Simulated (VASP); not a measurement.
# Ca (P6_3/mmc) in VASP: single point with PBE

Aim: the single point of Ca with PBE.

Program: VASP 6.6.1. These are calculated values, not measurements. Logs are shortened: lines on timing, memory, paths and dates and some standing lists are left out, and cuts for length are marked.

## (1) The cell of the first run

It takes space group P6_3/mmc (No. 194, hexagonal). Conventional cell: a = 3.694 Å, b = 3.694 Å, c = 6.106 Å, α = 90.00°, β = 90.00°, γ = 120.00°. Ca (site symmetry -6m2) has 12 Ca at 3.69 to 3.72 Å within 4.9 Å.

This isn't the form of Ca at room conditions, which is fcc.

## (2) Single point, PBE (36.08 Å³/atom)

POSCAR

```
Ca
1.0
    3.6941371204      0.0000000000      0.0000000000
   -1.8470685602      3.1992165914      0.0000000000
    0.0000000000      0.0000000000      6.1057425639
Ca
2
Direct
    0.3333333333      0.6666666667      0.2500000000
    0.6666666667      0.3333333333      0.7500000000
```

INCAR.step1

```
SYSTEM = Ca
PREC = Accurate
ENCUT = 520
EDIFF = 1E-7
ISMEAR = -1
SIGMA = 0.1
LREAL = .FALSE.
LASPH = .TRUE.
NELM = 80
ALGO = Normal
ISIF = 2
LWAVE = .FALSE.
LCHARG = .TRUE.
GGA = PE
NBANDS = 17
```

KPOINTS.step1

```
Automatic mesh
0
G
  11 11 6
  0 0 0
```

INCAR.step2

```
SYSTEM = Ca
PREC = Accurate
ENCUT = 520
EDIFF = 1E-7
ISMEAR = -5
SIGMA = 0.1
LREAL = .FALSE.
LASPH = .TRUE.
NELM = 80
ALGO = Normal
ISIF = 2
LWAVE = .FALSE.
LCHARG = .FALSE.
GGA = PE
LORBIT = 11
NBANDS = 17
NEDOS = 1001
ICHARG = 11
```

KPOINTS.step2

```
Automatic mesh
0
G
  17 17 9
  0 0 0
```

Potentials or basis: VASP PAW PBE potentials, release 64 (Ca_sv).

Command:

```
$ cat potpaw_PBE.64/Ca_sv/POTCAR > POTCAR
$ cp INCAR.step1 INCAR
$ cp KPOINTS.step1 KPOINTS
$ mpirun -np 1 vasp_std > vasp.out
$ cp INCAR.step2 INCAR
$ cp KPOINTS.step2 KPOINTS
$ mpirun -np 1 vasp_std > vasp.out
```

OUTCAR:

```text
SYSTEM = Ca
   PREC = Accurate
   ENCUT = 520
   EDIFF = 1E-7
   ISMEAR = -5
   LREAL = .FALSE.
   LASPH = .TRUE.
   NELM = 80
   ISIF = 2
   GGA = PE
   LORBIT = 11
   ICHARG = 11

 ion  position               nearest neighbor table
   1  0.333  0.667  0.250-
   2  0.667  0.333  0.750-

  LATTYP: Found a hexagonal cell.
 ALAT       =     3.6941371204
 C/A-ratio  =     1.6528196883

  Lattice vectors:

 A1 = (   3.6941371204,   0.0000000000,   0.0000000000)
 A2 = (  -1.8470685602,   3.1992165914,   0.0000000000)
 A3 = (   0.0000000000,   0.0000000000,   6.1057425639)

Analysis of symmetry for initial positions (statically):
=====================================================================
 Subroutine PRICEL returns:
 Original cell was already a primitive cell.

 Routine SETGRP: Setting up the symmetry group for a
 hexagonal supercell.

 Subroutine GETGRP returns: Found 24 space group operations
 (whereof 12 operations were pure point group operations)
 out of a pool of 24 trial point group operations.

The static configuration has the point symmetry D_3d.
 The point group associated with its full space group is D_6h.

Analysis of symmetry for dynamics (positions and initial velocities):
=====================================================================
 Subroutine PRICEL returns:
 Original cell was already a primitive cell.

 Routine SETGRP: Setting up the symmetry group for a
 hexagonal supercell.

 Subroutine GETGRP returns: Found 24 space group operations
 (whereof 12 operations were pure point group operations)
 out of a pool of 24 trial point group operations.

The dynamic configuration has the point symmetry D_3d.
 The point group associated with its full space group is D_6h.

 Subroutine INISYM returns: Found 24 space group operations
 (whereof 12 operations are pure point group operations),
 and found     1 'primitive' translations

----------------------------------------------------------------------------------------

                                     Primitive cell

  volume of cell :      72.1598

  direct lattice vectors                    reciprocal lattice vectors
     3.694137120  0.000000000  0.000000000     0.270699210  0.156288262  0.000000000
    -1.847068560  3.199216591  0.000000000     0.000000000  0.312576523  0.000000000
     0.000000000  0.000000000  6.105742564     0.000000000  0.000000000  0.163780243

  length of vectors
     3.694137120  3.694137120  6.105742564     0.312576523  0.312576523  0.163780243

  position of ions in fractional coordinates (direct lattice)
     0.333333333  0.666666667  0.250000000
     0.666666667  0.333333333  0.750000000

  ion indices of the primitive-cell ions
   primitive index   ion index
                 1           1
                 2           2

----------------------------------------------------------------------------------------

 KPOINTS: Automatic mesh

Automatic generation of k-mesh.
 Grid dimensions read from file:
 generate k-points for:   17   17    9

 Generating k-lattice:

  Cartesian coordinates                     Fractional coordinates (reciprocal lattice)
     0.015923483  0.009193427  0.000000000     0.058823529  0.000000000  0.000000000
     0.000000000  0.018386854  0.000000000     0.000000000  0.058823529  0.000000000
     0.000000000  0.000000000  0.018197805     0.000000000  0.000000000  0.111111111

  Length of vectors
     0.018386854  0.018386854  0.018197805

  Shift w.r.t. Gamma in fractional coordinates (k-lattice)
     0.000000000  0.000000000  0.000000000

 TETIRR: Found   2533 inequivalent tetrahedra from    15606

 Subroutine IBZKPT returns following result:
 ===========================================

 Found    165 irreducible k-points:

 Following reciprocal coordinates:
            Coordinates               Weight
  0.000000  0.000000  0.000000      1.000000
  0.058824  0.000000  0.000000      6.000000
  0.117647  0.000000  0.000000      6.000000
  0.176471  0.000000  0.000000      6.000000
  0.235294  0.000000  0.000000      6.000000
  0.294118  0.000000  0.000000      6.000000
[... 16 lines left out ...]
  0.411765  0.117647  0.000000     12.000000
  0.176471  0.176471  0.000000      6.000000
 [... further k-points ...]
   k-points           NKPTS =    165   k-points in BZ     NKDIM =    165   number of bands    NBANDS=     17
   number of dos      NEDOS =   1001   number of ions     NIONS =      2
   total plane-waves  NPLWV =  37632
   dimension x,y,z NGX =    28 NGY =   28 NGZ =   48
   dimension x,y,z NGXF=    56 NGYF=   56 NGZF=   96
   ions per type =               2
   NGX,Y,Z   is equivalent  to a cutoff of  12.60, 12.60, 13.07 a.u.
   NGXF,Y,Z  is equivalent  to a cutoff of  25.20, 25.20, 26.14 a.u.
 SYSTEM =  Ca
   PREC   = accura    normal or accurate (medium, high low for compatibility)
   ISTART =      0    job   : 0-new  1-cont  2-samecut
   ICHARG =     11    charge: 1-file 2-atom 10-const
   ISPIN  =      1    spin polarized calculation?
   LNONCOLLINEAR =      F non collinear calculations
   LSORBIT =      F    spin-orbit coupling
   LASPH  =      T    aspherical Exc in radial PAW
   ENCUT  =  520.0 eV  38.22 Ry    6.18 a.u.   6.87  6.87 11.35*2*pi/ulx,y,z
   NELM   =     80;   NELMIN=  2; NELMDL=  0     # of ELM steps
   EDIFF  = 0.1E-06   stopping-criterion for ELM
   LREAL  =      F    real-space projection
   EDIFFG = 0.1E-05   stopping-criterion for IOM
   NSW    =      0    number of steps for IOM
   IBRION =     -1    ionic relax: 0-MD 1-quasi-New 2-CG
   NFREE  =      0    steps in history (QN), initial steepest desc. (CG)
   ISIF   =      2    stress and relaxation
   ISYM   =      2    0-nonsym 1-usesym 2-fastsym
   POTIM  = 0.5000    time-step for ionic-motion
   TEBEG  =    0.0;   TEEND  =   0.0 temperature during run
   PSTRESS=    0.0 pullay stress
   NELECT =      20.0000    total number of electrons
   NUPDOWN=      -1.0000    fix difference up-down
   EMIN   =  10.00;   EMAX   =-10.00  energy-range for DOS
   EFERMI =   0.00;   METHOD = LEGACY
   ISMEAR =    -5;   SIGMA  =   0.10  broadening in eV -4-tet -1-fermi 0-gaus
   EFERMI_NEDOS =   21; number of points for ismear=-14 and -15
   IALGO  =     38    algorithm
   IMIX   =      4    mixing-type and parameters
     AMIX     =   0.40;   BMIX     =  1.00
     AMIX_MAG =   1.60;   BMIX_MAG =  1.00
  volume/ion in A,a.u.               =      36.08       243.48
  Fermi-wavevector in a.u.,A,eV,Ry     =   1.067382  2.017059 15.501170  1.139304
  Thomas-Fermi vector in A             =   2.202996
   LORBIT       =     11    0 simple, 1 ext, 2 COOP (PROOUT), +10 PAW based schemes
   GGA     = PE    functional components
   LHFCALC =     F    Hartree Fock is set to
   AEXX    =    0.0000 exact exchange contribution
   IVDW    =     0    specifies the selected vdW correction
   LEPSILON=     F    determine dielectric tensor
   LRPA    =     F    only Hartree local field effects (RPA)
 non-spin polarized calculation
 Fermi weights with tetrahedron method with Bloechl corrections
  energy-cutoff  :      520.00
  volume of cell :       72.16
 maximum number of plane-waves:      1964
 NGX is ok and might be reduce to    28

 number of electron      19.9999999 magnetization

 Free energy of the ion-electron system (eV)
  ---------------------------------------------------
  ext. energy  EPLUGINS =         0.00000000
  ---------------------------------------------------
  free energy    TOTEN  =        -3.72256615 eV

  energy without entropy =       -3.72256615  energy(sigma->0) =       -3.72256615

 E-fermi :   2.6846     XC(G=0):  -8.2351

 val. band max:        2.7254030274   @ k =   0.2941   0.2941   0.3333
 cond. band min:       2.6559877871   @ k =   0.2941   0.0000   0.0000
 fundamental gap:     -0.0694152403
 Fermi energy:         2.6846471526

 k-point     1 :       0.0000    0.0000    0.0000
  band No.  band energies     occupation
      1     -39.0193      2.00000
      2     -38.9925      2.00000
      3     -20.1365      2.00000
      4     -19.9408      2.00000
      5     -19.9408      2.00000
      6     -19.9105      2.00000
[... 9 lines left out ...]
     16       5.5223      0.00000
     17       6.0295      0.00000

 k-point     2 :       0.0588    0.0000    0.0000
  band No.  band energies     occupation
      1     -39.0184      2.00000
      2     -38.9921      2.00000
      3     -20.1337      2.00000
      4     -19.9474      2.00000
      5     -19.9429      2.00000
      6     -19.9173      2.00000
[... 9 lines left out ...]
     16       5.5687      0.00000
     17       5.9660      0.00000

 k-point     3 :       0.1176    0.0000    0.0000
  band No.  band energies     occupation
      1     -39.0159      2.00000
      2     -38.9908      2.00000
      3     -20.1257      2.00000
      4     -19.9661      2.00000
      5     -19.9486      2.00000
      6     -19.9365      2.00000
[... 9 lines left out ...]
     16       5.7058      0.00000
     17       5.7683      0.00000

 k-point     4 :       0.1765    0.0000    0.0000
  band No.  band energies     occupation
      1     -39.0121      2.00000
      2     -38.9889      2.00000
      3     -20.1130      2.00000
      4     -19.9946      2.00000
      5     -19.9652      2.00000
      6     -19.9570      2.00000
[... 9 lines left out ...]
     16       5.5896      0.00000
     17       5.6885      0.00000

 k-point     5 :       0.2353    0.0000    0.0000
  band No.  band energies     occupation
      1     -39.0073      2.00000
      2     -38.9867      2.00000
      3     -20.0965      2.00000
      4     -20.0291      2.00000
      5     -19.9990      2.00000
      6     -19.9670      2.00000
[... 9 lines left out ...]
     16       5.8178      0.00000
     17       5.8899      0.00000

 k-point     6 :       0.2941    0.0000    0.0000
  band No.  band energies     occupation
      1     -39.0022      2.00000
      2     -38.9846      2.00000
      3     -20.0778      2.00000
      4     -20.0650      2.00000
      5     -20.0333      2.00000
      6     -19.9771      2.00000
[... 9 lines left out ...]
     16       6.0961      0.00000
     17       6.2859      0.00000

 k-point     7 :       0.3529    0.0000    0.0000
  band No.  band energies     occupation
      1     -38.9973      2.00000
      2     -38.9830      2.00000
      3     -20.0974      2.00000
      4     -20.0636      2.00000
      5     -20.0586      2.00000
      6     -19.9861      2.00000
[... 9 lines left out ...]
     16       6.4241      0.00000
     17       6.6946      0.00000

 k-point     8 :       0.4118    0.0000    0.0000
  band No.  band energies     occupation
      1     -38.9933      2.00000
      2     -38.9821      2.00000
      3     -20.1219      2.00000
      4     -20.0861      2.00000
      5     -20.0413      2.00000
      6     -19.9928      2.00000
[... 9 lines left out ...]
     16       6.8093      0.00000
     17       7.1000      0.00000
[... 203 lines left out ...]
      1     -39.0054      2.00000
      2     -38.9859      2.00000
      3     -20.0898      2.00000
      4     -20.0316      2.00000
      5     -20.0181      2.00000
      6     -19.9675      2.00000
[... 9 lines left out ...]
     16       5.7761      0.00000
     17       6.0654      0.00000

 k-point    20 :       0.2353    0.1176    0.0000
  band No.  band energies     occupation
      1     -39.0005      2.00000
      2     -38.9840      2.00000
      3     -20.0717      2.00000
      4     -20.0637      2.00000
      5     -20.0438      2.00000
      6     -19.9819      2.00000
[... 9 lines left out ...]
     16       6.0051      0.00000
     17       6.4068      0.00000

 k-point    21 :       0.2941    0.1176    0.0000
  band No.  band energies     occupation
      1     -38.9959      2.00000
      2     -38.9826      2.00000
      3     -20.0931      2.00000
      4     -20.0658      2.00000
      5     -20.0528      2.00000
      6     -19.9952      2.00000
[... 9 lines left out ...]
     16       6.2770      0.00000
     17       6.7734      0.00000

 k-point    22 :       0.3529    0.1176    0.0000
  band No.  band energies     occupation
      1     -38.9920      2.00000
      2     -38.9819      2.00000
      3     -20.1152      2.00000
      4     -20.0822      2.00000
      5     -20.0356      2.00000
      6     -20.0052      2.00000
[... 9 lines left out ...]
     16       6.5835      0.00000
     17       7.0662      0.00000

 k-point    23 :       0.4118    0.1176    0.0000
  band No.  band energies     occupation
      1     -38.9897      2.00000
      2     -38.9818      2.00000
      3     -20.1271      2.00000
      4     -20.0909      2.00000
      5     -20.0242      2.00000
      6     -20.0106      2.00000
[... 9 lines left out ...]
     16       6.8738      0.00000
     17       7.2158      0.00000

 k-point    24 :       0.1765    0.1765    0.0000
  band No.  band energies     occupation
      1     -39.0010      2.00000
      2     -38.9842      2.00000
      3     -20.0734      2.00000
      4     -20.0502      2.00000
      5     -20.0482      2.00000
      6     -19.9795      2.00000
[... 9 lines left out ...]
     16       5.9342      0.00000
     17       6.4647      0.00000

 [... further k-points ...]
[... 5 lines left out ...]
  --------------------------------------------------------------------------------------
  -------------------------------------------------------------------------------------
  Total        1.4942083      1.4942083      1.5549851      0.0000000      0.0000000      0.0000000
  in kB       33.1761945     33.1761945     34.5256351      0.0000000      0.0000000      0.0000000
  external PRESSURE =      33.6260081 kB  Pullay stress =       0.0000000 kB

 VOLUME and BASIS-vectors are now :
 -----------------------------------------------------------------------------
  energy-cutoff  :      520.00
  volume of cell :       72.16
      direct lattice vectors                 reciprocal lattice vectors
     3.694137120  0.000000000  0.000000000     0.270699210  0.156288262  0.000000000
    -1.847068560  3.199216591  0.000000000     0.000000000  0.312576523  0.000000000
     0.000000000  0.000000000  6.105742564     0.000000000  0.000000000  0.163780243

 POSITION                                       TOTAL-FORCE (eV/Angst)
 -----------------------------------------------------------------------------------
     -0.00000      2.13281      1.52644        -0.000000      0.000000      0.000000
      1.84707      1.06641      4.57931         0.000000     -0.000000      0.000000
 -----------------------------------------------------------------------------------
    total drift:                               -0.000000      0.000000     -0.000000

  FREE ENERGIE OF THE ION-ELECTRON SYSTEM (eV)
  ---------------------------------------------------
  free  energy   TOTEN  =        -3.7225661488 eV

  energy  without entropy=       -3.7225661488  energy(sigma->0) =       -3.72256615

 total charge

# of ion       s       p       d       tot
------------------------------------------
    1        2.095   5.834   0.196   8.126
    2        2.095   5.834   0.196   8.126
--------------------------------------------------
tot          4.191  11.668   0.393  16.252
```

It took 2.7 min on 1 thread of Intel Xeon Platinum 8259CL at 2.50GHz (Skylake/Cascade Lake), shared host; peak memory 0.3 GiB.

What came out:

- Valence electrons inside the program's atomic spheres: Ca 8.13
